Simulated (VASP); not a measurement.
Here is a VASP 6.6.1 calculation.

Contents of POSCAR:

```
NaHF2
1.0
    1.5901674253      0.9180835910      4.5786053733
   -1.5901674253      0.9180835910      4.5786053733
    0.0000000000     -1.8361671821      4.5786053733
Na H F
1 1 2
Direct
    0.0000000000      0.0000000000      0.0000000000
    0.5000000000      0.5000000000      0.5000000000
    0.4183298890      0.4183298890      0.4183298890
    0.5816701110      0.5816701110      0.5816701110
```

File INCAR.step1:

```
PREC     = Accurate       # precision mode
ENCUT    = 520            # plane-wave cutoff, eV
ISMEAR   = 0              # smearing method
SIGMA    = 0.01           # smearing width, eV
LREAL    = F              # projectors in reciprocal space
LASPH    = T              # aspherical terms in the spheres
NELM     = 60             # most SCF steps
NBANDS   = 19             # bands
GGA      = PE             # functional
ALGO     = Normal         # electronic algorithm
EDIFF    = 1E-4           # SCF threshold, eV
LWAVE    = T              # write WAVECAR
LCHARG   = F              # write CHGCAR
```

The input INCAR.step2:

```
PREC     = Accurate       # precision mode
ENCUT    = 520            # plane-wave cutoff, eV
EDIFF    = 1E-6           # SCF threshold, eV
ISMEAR   = 0              # smearing method
SIGMA    = 0.01           # smearing width, eV
LREAL    = F              # projectors in reciprocal space
LASPH    = T              # aspherical terms in the spheres
NELM     = 60             # most SCF steps
ALGO     = Normal         # electronic algorithm
ISIF     = 2              # what is computed and relaxed
LWAVE    = F              # write WAVECAR
LCHARG   = F              # write CHGCAR
METAGGA  = R2SCAN         # meta-GGA
LMIXTAU  = T            
NBANDS   = 19             # bands
ISTART   = 1
```

Contents of KPOINTS:

```
Automatic mesh
0
Gamma
  8 8 8
```

Potentials or basis: VASP PAW PBE potentials, release 64 (Na_pv, H, F).

The run is started by

```console
$ cat potpaw_PBE.64/Na_pv/POTCAR potpaw_PBE.64/H/POTCAR potpaw_PBE.64/F/POTCAR > POTCAR
$ cp INCAR.step1 INCAR
$ mpirun -np 1 vasp_std > vasp.out
$ cp INCAR.step2 INCAR
$ mpirun -np 1 vasp_std > vasp.out
```

(1) Estimate the largest force.

(2) Estimate the band gap on the k mesh.

(3) What does it give for the pressure?

Answers

(1) 0.105 eV/Å.

(2) 8.38 eV (least direct gap 8.60 eV).

(3) 6.7 GPa.

Caveat: the cell stands under pressure; the PAW data sets were made with another functional, which shifts forces and pressure a little.

The r2SCAN single point behind this (4 atoms in its input) needed 8.6 min of wall time on one MPI rank of Intel Xeon Platinum 8259CL (Skylake/Cascade Lake). The host was shared with other jobs.
